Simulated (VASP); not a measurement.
Here is a VASP 6.6.1 calculation.

Contents of INCAR:

```
PREC     = Accurate       # precision mode
ENCUT    = 520            # plane-wave cutoff, eV
EDIFF    = 1E-6           # SCF threshold, eV
ISMEAR   = 0              # smearing method
SIGMA    = 0.2434         # smearing width, eV
LREAL    = F              # projectors in reciprocal space
LASPH    = T              # aspherical terms in the spheres
NELM     = 150            # most SCF steps
ALGO     = Normal         # electronic algorithm
ISIF     = 2              # what is computed and relaxed
LWAVE    = F              # write WAVECAR
LCHARG   = F              # write CHGCAR
ISPIN    = 2              # spin polarisation
MAGMOM   = 4 -4 0 0 0 0   # initial moments
LORBIT   = 11             # projections on sites
LMAXMIX  = 4              # l up to which the mixer works
LDAU     = T              # DFT+U
LDAUTYPE = 2            
LDAUL    = 2 -1 -1        # shell
LDAUU    = 6.34 0 0       # U, eV
LDAUJ    = 0 0 0        
LDAUPRINT= 1            
GGA      = PE             # functional
NBANDS   = 40             # bands
NELECT   = 53.0
```

The input KPOINTS:

```
Automatic mesh
0
Gamma
  5 5 3
  0.5 0 0
```

The input POSCAR:

```
GaFeO
1.0
    3.3124690000      0.0080400000     -0.0028200000
    0.0080180000      3.3015620000     -0.0031470000
   -0.0059760000     -0.0066860000      6.9925950000
Fe O Ga
2 2 2
Direct
    0.9927390000      0.5030500000      0.0702070000
    0.5045260000      0.0109960000      0.9265550000
    0.0064980000      0.9982080000      0.9412870000
    0.5000610000      0.4841730000      0.0700610000
    0.9897900000      0.9961320000      0.2989590000
    0.4974940000      0.5096760000      0.7029450000
```

Potentials or basis: VASP PAW PBE potentials, release 64 (Fe, O, Ga_d).

Launch:

```sh
$ cat potpaw_PBE.64/Fe/POTCAR potpaw_PBE.64/O/POTCAR potpaw_PBE.64/Ga_d/POTCAR > POTCAR
$ mpirun -np 1 vasp_std > vasp.out
```

Q: Estimate the largest force.

A: 5.164 eV/Å.

Q: What does it give for the site moments?

A: Fe +3.58, -3.60; O -0.02, +0.01; Ga -0.04, +0.04 μB.

Forces on the atoms (eV/Å):
```
Fe   1.389  0.310  1.870
Fe   0.350 -0.611 -1.654
O   -0.358 -0.346 -2.191
O   -1.385  0.567  2.411
Ga   0.039  0.167  4.728
Ga  -0.035 -0.087 -5.163
```

Caveat: the k points lie up to 0.38 Å⁻¹ apart; the cell carries a net charge on a neutralising background, which shifts energy and pressure; forces of over 1 eV/Å act on the atoms, so gaps and moduli don't describe the material at rest. The state reached can hang on the start; a lower one may exist.

Cost: the PBE+U single point behind this (6 atoms in its input) took 4.3 min on one MPI rank of Intel Xeon 6975P-C (Granite Rapids). The host was shared with other jobs.
